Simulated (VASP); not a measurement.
The system is ScInSbP3.

```
CELL_PARAMETERS angstrom
4.99475 0.00000 0.00000
0.00000 4.99475 0.00000
0.00000 0.00000 5.87626
ATOMIC_POSITIONS crystal
Sc 0.00000 0.00000 0.00000
In 0.50000 0.50000 0.50000
Sb 0.00000 0.00000 0.50000
P 0.00000 0.50000 0.00000
P 0.50000 0.00000 0.00000
P 0.50000 0.50000 0.00000
```

The cell was generated, and may not be a known phase.

- Program: VASP 6.6.1
- Task: relaxation of cell and atoms
- Functional: PBE
- Potentials or basis: VASP PAW PBE potentials, release 64 (Sc_sv, In_d, Sb, P)
- Cutoff: 600 eV
- k mesh: 4 × 4 × 4
- Occupations: gaussian, width 0.1 eV
- Spin: no spin polarisation

At the start: pressure -1.2 GPa; volume 24.43 Å³/atom.

How do energy, volume and symmetry change on relaxing?

Over 3 steps the energy falls by 2.1 meV/atom and the volume is 23.89 Å³/atom (-2.2 %); space group P4/mmm (No. 123, to 0.1 Å) before and after.

Step by step:
```tsv
step	energy change (eV)	largest force (eV/Å)	pressure (GPa)	volume (Å³)
1	0.0000	0.0000	-1.20	146.60
2	-0.0121	0.0000	0.24	142.75
3	-0.0125	0.0000	0.00	143.33
```

Final structure:
```xyz
6
Lattice="4.9578 0.0000 0.0000 0.0000 4.9578 0.0000 0.0000 0.0000 5.8314" Properties=species:S:1:pos:R:3 pbc="T T T"
Sc    0.0000    0.0000    0.0000
In    2.4789    2.4789    2.9157
Sb    0.0000    0.0000    2.9157
P     0.0000    2.4789    0.0000
P     2.4789    0.0000    0.0000
P     2.4789    2.4789    0.0000
```

Timing: the PBE cell relaxation behind this (6 atoms in its input) needed 3 min (wall time) on one MPI rank of virtual AMD Turin. The command was `mpirun -np 1 vasp_std > vasp.out`. The host was shared, so the time is rough.
